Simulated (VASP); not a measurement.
# GeSe2 in VASP: a series of runs, part 2 of 2

VASP 6.6.1. The steps go on from the part before.

**4. Single point, PBE+D3(BJ)**

This run uses another cell than the first one.

The input, INCAR:

```
SYSTEM = GeSe2
  ALGO = Normal
  DIPOL = 0.5 0.5 0.500
  EDIFF = 1E-6
  ENCUT = 410
  GGA = PE
  GGA_COMPAT = .FALSE.
  IDIPOL = 3
  ISIF = 2
  ISMEAR = 0
  IVDW = 12
  LASPH = .TRUE.
  LCHARG = .FALSE.
  LDIPOL = .TRUE.
  LREAL = .FALSE.
  LWAVE = .FALSE.
  NBANDS = 20
  NELM = 120
  NELMDL = -8
  PREC = Accurate
  SIGMA = 0.1
```

The input, KPOINTS:

```
k-points
0
G
  6 6 1
  0 0 0
```

The input, POSCAR:

```
GeSe2
1.0
    3.2821152000      0.0000000000      0.0000000000
   -1.6410576000      2.8423951413      0.0000000000
    0.0000000000      0.0000000000     32.0000000000
Ge Se
1 2
Direct
    0.0000000000      0.0000000000      0.5000000000
    0.3333333333      0.6666666667      0.5434962861
    0.6666666667      0.3333333333      0.4565037139
```

Potentials or basis: VASP PAW PBE potentials, release 64 (Ge_d, Se).

Command:

```
$ cat potpaw_PBE.64/Ge_d/POTCAR potpaw_PBE.64/Se/POTCAR > POTCAR
$ mpirun -np 1 vasp_std > vasp.out
```

OUTCAR:

```text
SYSTEM = GeSe2
   EDIFF = 1E-6
   ENCUT = 410
   GGA = PE
   ISIF = 2
   ISMEAR = 0
   IVDW = 12
   LASPH = .TRUE.
   LREAL = .FALSE.
   NELM = 120
   NELMDL = -8
   PREC = Accurate
 IVDW          = 12

 ion  position               nearest neighbor table
   1  0.000  0.000  0.500-   2 2.35   3 2.35   2 2.35   3 2.35   3 2.35   2 2.35
   2  0.333  0.667  0.543-   1 2.35   1 2.35   1 2.35
   3  0.667  0.333  0.457-   1 2.35   1 2.35   1 2.35

  LATTYP: Found a hexagonal cell.
 ALAT       =     3.2821152000
 C/A-ratio  =     9.7498101224

  Lattice vectors:

 A1 = (   3.2821152000,   0.0000000000,   0.0000000000)
 A2 = (  -1.6410576000,   2.8423951413,   0.0000000000)
 A3 = (   0.0000000000,   0.0000000000,  32.0000000000)

Analysis of symmetry for initial positions (statically):
=====================================================================
 Subroutine PRICEL returns:
 Original cell was already a primitive cell.

 Routine SETGRP: Setting up the symmetry group for a
 hexagonal supercell.

 Subroutine GETGRP returns: Found 12 space group operations
 (whereof 12 operations were pure point group operations)
[... 154 lines left out ...]
 cond. band min:      -2.1892997958   @ k =   0.3333  -0.0000   0.0000
 fundamental gap:      0.7136173906
 Fermi energy:        -2.8981450131

 k-point     1 :       0.0000    0.0000    0.0000
  band No.  band energies     occupation
      1     -28.1053      2.00000
      2     -28.1053      2.00000
      3     -28.0509      2.00000
      4     -28.0411      2.00000
      5     -28.0411      2.00000
      6     -20.2596      2.00000
[... 150 lines left out ...]
     19       6.6095      0.00000
     20       6.6095      0.00000

------------------------ aborting loop because EDIFF is reached ----------------------------------------

 vacuum level on the upper side and lower side of the slab       (xc-potential included)        -0.006        -0.006

 Edisp (eV)   -0.93854

 E8    (eV) :    -0.4214

  FORCE on cell =-STRESS in cart. coord.  units (eV):
  Direction    XX          YY          ZZ          XY          YZ          ZX
  --------------------------------------------------------------------------------------
  -------------------------------------------------------------------------------------
  Total      11.44133    11.44133    10.01619     0.00000     0.00000     0.00000
  in kB      61.40433    61.40433    53.75572     0.00000     0.00000     0.00000
  external pressure =       58.85 kB  Pullay stress =        0.00 kB

 VOLUME and BASIS-vectors are now :
 -----------------------------------------------------------------------------
  energy-cutoff  :      410.00
  volume of cell :      298.53
      direct lattice vectors                 reciprocal lattice vectors
     3.282115200  0.000000000  0.000000000     0.304681566  0.175907984  0.000000000
    -1.641057600  2.842395141  0.000000000     0.000000000  0.351815969  0.000000000
     0.000000000  0.000000000 32.000000000     0.000000000  0.000000000  0.031250000

 POSITION                                       TOTAL-FORCE (eV/Angst)
 -----------------------------------------------------------------------------------
      0.00000      0.00000     16.00000        -0.000000      0.000000      0.000000
     -0.00000      1.89493     17.39188        -0.000000      0.000000      3.621482
      1.64106      0.94747     14.60812         0.000000      0.000000     -3.621482
 -----------------------------------------------------------------------------------
    total drift:                                0.000000      0.000000      0.000000

  FREE ENERGIE OF THE ION-ELECTRON SYSTEM (eV)
  ---------------------------------------------------
  free  energy   TOTEN  =       -11.3034244324 eV

  energy  without entropy=      -11.2927364453  energy(sigma->0) =      -11.29808044

 vacuum level on the upper side and lower side of the slab         2.114         2.114
```

Wall time 63 s (1 thread of Intel Xeon 8481C, shared host); peak memory 0.34 GiB.

What came out:

```yaml
Free_energy: -11.3034 eV
Largest_force: 3.621 eV/Å
Band_gap_on_the_k_mesh: zero (bands 13 and 14 overlap by 0.11 eV)
Dispersion_energy_per_atom: -0.313 eV
```

Forces in eV/Å, atoms in the order of the input:
```
Ge   0.000  0.000  0.000
Se   0.000  0.000  3.621
Se   0.000  0.000 -3.621
```

Levels at points of the mesh, in eV from the Fermi level:
| k point | band 11 | band 12 | band 13 | band 14 | band 15 | band 16 |
| --- | --- | --- | --- | --- | --- | --- |
| (0.00, 0.00, 0.00) | -0.81 | -0.21 | -0.21 | 2.73 | 3.92 | 4.58 |
| (0.50, 0.00, 0.00) | -3.86 | -1.84 | -0.80 | -0.11 | 4.00 | 4.54 |

Caveat: the k points lie up to 0.37 Å⁻¹ apart.

**5. Single point, PBE+D3(BJ)**

This run uses another cell than the first one.

The input, INCAR:

```
PREC = Accurate
ENCUT = 410
EDIFF = 1E-6
ISMEAR = 0
SIGMA = 0.1
LREAL = False
LASPH = True
NELM = 120
ALGO = Normal
ISIF = 2
LWAVE = False
LCHARG = True
LDIPOL = True
IDIPOL = 3
DIPOL = 0.5 0.5 0.500
GGA = PE
IVDW = 12
LELF = True
LVHAR = True
LVACPOTAV = True
NBANDS = 20
GGA_COMPAT = False
NELMDL = -8
```

The input, KPOINTS:

```
Automatic mesh
0
Gamma
  15 15 1
```

The input, POSCAR:

```
GeSe2
1.0
    3.5889485240      0.0000000000      0.0000000000
   -1.7944742620      3.1081205946      0.0000000000
    0.0000000000      0.0000000000     32.0000000000
Ge Se
1 2
Direct
    0.0000000000      0.0000000000      0.5000000000
    0.3333333333      0.6666666667      0.5474411859
    0.6666666667      0.3333333333      0.4525588141
```

Command:

```
$ cat potpaw_PBE.64/Ge_d/POTCAR potpaw_PBE.64/Se/POTCAR > POTCAR
$ mpirun -np 1 vasp_std > vasp.out
```

Run time: 4.4 min. Hardware: 1 thread of Intel Xeon 8481C, shared host; peak memory 0.42 GiB.

The run converged. Its results:

```
Free energy                     : -12.6478 eV
Largest force                   : 0.020 eV/Å
Band gap on the k mesh          : zero (bands 13 and 14 overlap by 0.06 eV)
Dispersion energy per atom      : -0.254 eV
Work function of the upper face : 5.52 eV
Work function of the lower face : 5.52 eV
```

Forces on the atoms (eV/Å):
```
Ge   0.000  0.000  0.000
Se   0.000  0.000  0.020
Se   0.000  0.000 -0.020
```

Levels at points of the mesh, in eV from the Fermi level:
| k point | band 10 | band 11 | band 12 | band 13 | band 14 | band 15 | band 16 | band 17 |
| --- | --- | --- | --- | --- | --- | --- | --- | --- |
| (0.00, 0.00, 0.00) | -0.59 | -0.59 | -0.14 | -0.14 | 1.22 | 3.22 | 4.10 | 4.10 |

**6. Summary**

| cell | k mesh | gap on the mesh (eV) | largest force (eV/Å) |
| --- | --- | --- | --- |
| a = 3.583, b = 3.583, c = 32.000 Å, angles 90.0, 90.0, 120.0°, 3 atoms, atomic positions A | 15 × 15 × 1 | none | 0.04 |
| a = 3.282, b = 3.282, c = 32.000 Å, angles 90.0, 90.0, 120.0°, 3 atoms, atomic positions B | 9 × 9 × 1 | none | 3.66 |
| a = 3.282, b = 3.282, c = 32.000 Å, angles 90.0, 90.0, 120.0°, 3 atoms, atomic positions B | 6 × 6 × 1 | none | 3.62 |
| a = 3.589, b = 3.589, c = 32.000 Å, angles 90.0, 90.0, 120.0°, 3 atoms, atomic positions C | 15 × 15 × 1 | none | 0.02 |

Alike in all rows: task single point; level PBE+D3(BJ); potentials or basis VASP PAW PBE potentials, release 64 (Ge_d, Se); no spin polarisation; cutoff (eV) 410; smearing gaussian 0.1 eV.

Caveats: some runs use coarse meshes.

Absolute energies hang on the potentials; compare differences alone.

The gap in the log of VASP goes by the Fermi energy; the results here count the filled bands.